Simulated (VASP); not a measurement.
# C30O (a cell with a defect): single point with PBE

C30O (a cell with a defect):

```xyz
31
Lattice="-3.5716 3.5716 3.5716 3.5716 -3.5716 3.5716 3.5716 3.5716 -3.5716" Properties=species:S:1:pos:R:3 pbc="T T T"
C     0.0015    0.0055    0.0061
C     3.5731    1.7781   -1.7665
C     3.5560   -0.0217    0.0206
C     3.5560   -1.7791    1.7780
C     1.7862    3.5667   -1.7770
C     1.7733    1.7611    0.0205
C     1.7733   -1.7791    3.5606
C     0.0400    3.5589    0.0445
C     0.0158    1.7611    1.7780
C     0.0159   -0.0217    3.5607
C     3.6117    1.8166    1.7869
C    -1.7816    3.5666    1.7908
C    -1.7712    1.7782    3.5778
C     1.7900    3.5628    1.7946
C     1.7819    1.8168    3.6164
C     2.6860    2.6800   -2.6637
C     2.6694    0.8744   -0.8836
C     2.7285   -0.9659    0.8338
C     2.6694   -2.6832    2.6740
C     0.8839    2.6876   -0.9013
C     0.8290    0.9335    0.8337
C     0.8291   -0.9659    2.7331
C     4.4556    0.8708    0.9156
C    -0.9059    2.6876    0.8885
C    -0.8883    0.8744    2.6741
C     2.6657    2.6605    0.9157
C    -2.6683    2.6800    2.6907
C     0.9033    4.4627    0.9080
C     0.9110    2.6605    2.6703
C     0.9110    0.8708    4.4601
O     2.7571    0.9617    2.7614
```

* Program: VASP 6.6.1
* Task: single point
* Functional: PBE
* Potentials or basis: VASP PAW PBE potentials, release 64 (C, O)
* Cutoff: 520 eV
* k mesh: 1 × 1 × 1
* Occupations: fermi-dirac, width 0.01 eV
* Spin: collinear spin
* Fixed moment: 2 μB
* Dipole correction: no
* Further INCAR settings: LREAL = Auto; ALGO = Normal; EDIFF = 1e-06; NBANDS = 88

```yaml
Pressure: 5.4 GPa
Largest_force: 0.343 eV/Å
Net_moment: 2.00 μB per cell
Site_moments: C -0.01, +0.00, -0.00, +0.01, +0.03, +0.33, +0.04 (each value once); O +0.04 μB
Valence_electrons_inside_the_program's_atomic_spheres: C 2.58, 2.56, 2.60, 2.48, 2.59, 2.57 (each value once); O 5.07
```

Forces in eV/Å, atoms in the order of the input:
```
C    0.182  0.191  0.184
C    0.185  0.183  0.196
C   -0.176  0.175  0.232
C   -0.179  0.237  0.171
C    0.065  0.017  0.015
C    0.173 -0.174  0.233
C    0.170  0.234 -0.178
C    0.035 -0.162  0.035
C    0.231 -0.175  0.173
C    0.231  0.175 -0.175
C    0.037  0.036 -0.169
C    0.017  0.013  0.069
C    0.198  0.180  0.189
C    0.018  0.067  0.016
C   -0.166  0.036  0.033
C    0.246 -0.028 -0.024
C   -0.152 -0.152  0.011
C   -0.005 -0.243 -0.240
C   -0.146  0.010 -0.147
C   -0.218  0.035 -0.009
C   -0.236  0.005 -0.236
C   -0.234 -0.243  0.002
C   -0.223 -0.007  0.036
C   -0.016  0.039 -0.220
C    0.012 -0.154 -0.152
C   -0.017 -0.219  0.037
C   -0.024 -0.029  0.246
C   -0.022  0.245 -0.027
C    0.039 -0.225 -0.009
C    0.039 -0.007 -0.224
O   -0.066 -0.062 -0.069
```

Stress tensor (GPa, compression positive):
```
5.44 2.14 2.15
2.14 5.43 2.15
2.15 2.15 5.44
```

It used 110 s of CPU time on 1 thread of Intel(R) Xeon(R) Processor (Emerald Rapids), on a shared host.

Caveat: the k points lie up to 1.24 Å⁻¹ apart, too coarse for converged energies, forces and pressures; the total moment is fixed, so each spin has its own Fermi level and the state may be an excited one.
